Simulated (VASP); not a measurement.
Wanted: the native input for a VASP 6.6.1 run.

```yaml
Task: single point
Functional: PBE
Potentials_or_basis: VASP PAW PBE potentials, release 64 (B, N, O)
Cutoff: 520 eV
k_mesh: 6 × 6 × 6
Occupations: gaussian, width 0.1 eV
Spin: collinear spin, ferromagnetic start
Starting_moments: "[0.0, 0.0, 1.0, 1.0, 1.0, 1.0] μB"
Dipole_correction: no
Further_INCAR_settings: ALGO = Normal; EDIFF = 1e-06; NBANDS = 26
```

The structure of B2N3O lies in POSCAR:

```
B2N3O
1.0
    2.0622757474      1.1906554579      4.5703000907
   -2.0622757474      1.1906554579      4.5703000907
    0.0000000000     -2.3813109158      4.5703000907
B N O
2 3 1
Direct
    0.4012983305      0.4012983305      0.4012983305
    0.5987016695      0.5987016695      0.5987016695
    0.0000000000      0.5000000000      0.5000000000
    0.5000000000      0.5000000000      0.0000000000
    0.5000000000      0.0000000000      0.5000000000
    0.5000000000      0.5000000000      0.5000000000
```

The cell was generated, and may not be a known phase.

One way to write it, as run:

INCAR

```
PREC = Accurate ; ENCUT = 520
EDIFF = 1E-6 ; ISMEAR = 0
SIGMA = 0.1 ; LREAL = F
LASPH = T ; NELM = 150
ALGO = Normal ; ISIF = 2
LWAVE = F ; LCHARG = F
ISPIN = 2 ; MAGMOM = 0 0 1 1 1 1
LORBIT = 11 ; GGA = PE
NBANDS = 26
```

KPOINTS

```
regular mesh
0
Gamma
  6 6 6
```

Potentials or basis: VASP PAW PBE potentials, release 64 (B, N, O).

The run is started by

```sh
$ cat potpaw_PBE.64/B/POTCAR potpaw_PBE.64/N/POTCAR potpaw_PBE.64/O/POTCAR > POTCAR
$ mpirun -np 1 vasp_std > vasp.out
```

Results of the run:

```yaml
Pressure: 0.0 GPa
Largest_force: 0.007 eV/Å
Net_moment: 0.00 μB per cell
Valence_electrons_inside_the_program's_atomic_spheres: B 2.10; N 3.66; O 5.30
```

Run time: 3.5 min on 1 thread of Intel(R) Xeon(R) 6975P-C (Granite Rapids), with other jobs on the host, peak memory 0.32 GiB.
